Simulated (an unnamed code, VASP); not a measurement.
# Two plane-wave programs on WSe2

The input INCAR:

```
SYSTEM = WSe2
PREC     = Accurate       ! precision mode
ENCUT    = 520            ! plane-wave cutoff, eV
EDIFF    = 1E-6           ! SCF threshold, eV
ISMEAR   = 0              ! smearing method
SIGMA    = 0.05           ! smearing width, eV
LREAL    = .False.        ! projectors in reciprocal space
LASPH    = .True.         ! aspherical terms in the spheres
NELM     = 100            ! most SCF steps
ALGO     = Normal         ! electronic algorithm
ISIF     = 2              ! what is computed and relaxed
LWAVE    = .False.        ! write WAVECAR
LCHARG   = .True.         ! write CHGCAR
LDIPOL   = .True.       
IDIPOL   = 3            
DIPOL    = 0.5 0.5 0.383
GGA      = PE             ! functional
IVDW     = 12             ! dispersion correction
LELF     = .True.         ! ELF
LVHAR    = .True.       
LVACPOTAV= .True.       
NBANDS   = 35             ! bands
```

KPOINTS

```
Automatic mesh
0
Gamma
  9 9 1
  0 0 0
```

POSCAR

```
WSe2
1.0
    3.2854929709      0.0000000000      0.0000000000
   -1.6427464855      2.8453203767      0.0000000000
    0.0000000000      0.0000000000     24.2386466774
Se W
4 2
Direct
    0.3333333333      0.6666666667      0.1856539294
    0.3333333333      0.6666666667      0.3246601777
    1.0000000000      0.0000000000      0.4405907426
    1.0000000000      0.0000000000      0.5795969909
    0.6666666667      0.3333333333      0.2551570536
    0.6666666667      0.3333333333      0.5100938667
```

Input for the unnamed code:

```yaml
crystal:
  lattice:
    - [3.2854929709, 0.0, 0.0]
    - [-1.6427464855, 2.8453203767, 0.0]
    - [0.0, 0.0, 24.2386466774]
  atoms:
    - { symbol: Se, position: [0.3333333333, 0.6666666667, 0.1856539294] }
    - { symbol: W, position: [0.6666666667, 0.3333333333, 0.2551570536] }
    - { symbol: Se, position: [0.3333333333, 0.6666666667, 0.3246601777] }
    - { symbol: Se, position: [1.0, 0.0, 0.4405907426] }
    - { symbol: W, position: [0.6666666667, 0.3333333333, 0.5100938667] }
    - { symbol: Se, position: [1.0, 0.0, 0.5795969909] }
basis:
  ecutwfc: 420
kpoints:
  mp_grid: { grid: [9, 9, 1] }
hamiltonian:
  xc: pbe
  pseudopotentials: { kind: paw, paw: { folder: soft_1 } }
  dispersion: d3bj
scf:
  occupations: { method: gaussian, width: 0.05 }
output:
  forces: true
  eigenvalues: true
efield:
  axis: 3
  dipole_correction: true
  ramp_width: 0.04
```

Alike in both runs: task single point; functional PBE; dispersion D3(BJ); k mesh 9 × 9 × 1; occupations gaussian, width 0.05 eV; no spin polarisation.

|  | VASP | unnamed code |
| --- | --- | --- |
| version | VASP 6.6.1 | unnamed code |
| potentials or method | VASP PAW PBE potentials, release 64 (Se, W_sv) | scalar-relativistic, plane waves, PAW |
| plane-wave cutoff (eV) | 520 | 420 |
| valence electrons in the cell | 52 | 92 |

The unnamed code gave:

```
gap on the k mesh at the Fermi level (eV) : 1.20
least direct gap on the mesh (eV)         : 1.65
rms of the force components (eV/Å)        : 0.096
```

Question: What did VASP give for the same quantities?

Answer: gap on the k mesh at the Fermi level (eV): 1.20; least direct gap on the mesh (eV): 1.65; rms of the force components (eV/Å): 0.082.

VASP's potentials hold 52 valence electrons a cell and the unnamed code's 92, so a difference there can come from the potentials and not from the codes.

Neither program's run includes spin-orbit coupling.

Run times:

|  | unnamed code | VASP |
| --- | --- | --- |
| wall time | 19 s | not given |
| run on | 2 threads | 1 core |
| processor | Arm Neoverse N1 | Intel Xeon 6975P-C (Granite Rapids) |
| launch command | `dft run input.yaml --threads 2 --pin off --max-ram 6144MiB --backend cpu --events-out ev --progress --plain --runs-dir out` | `mpirun -np 1 vasp_std > vasp.out` |

Each run was timed once on a host shared with other jobs, which can slow it. A run may also have computed things that aren't shown. The unnamed code was a development build.
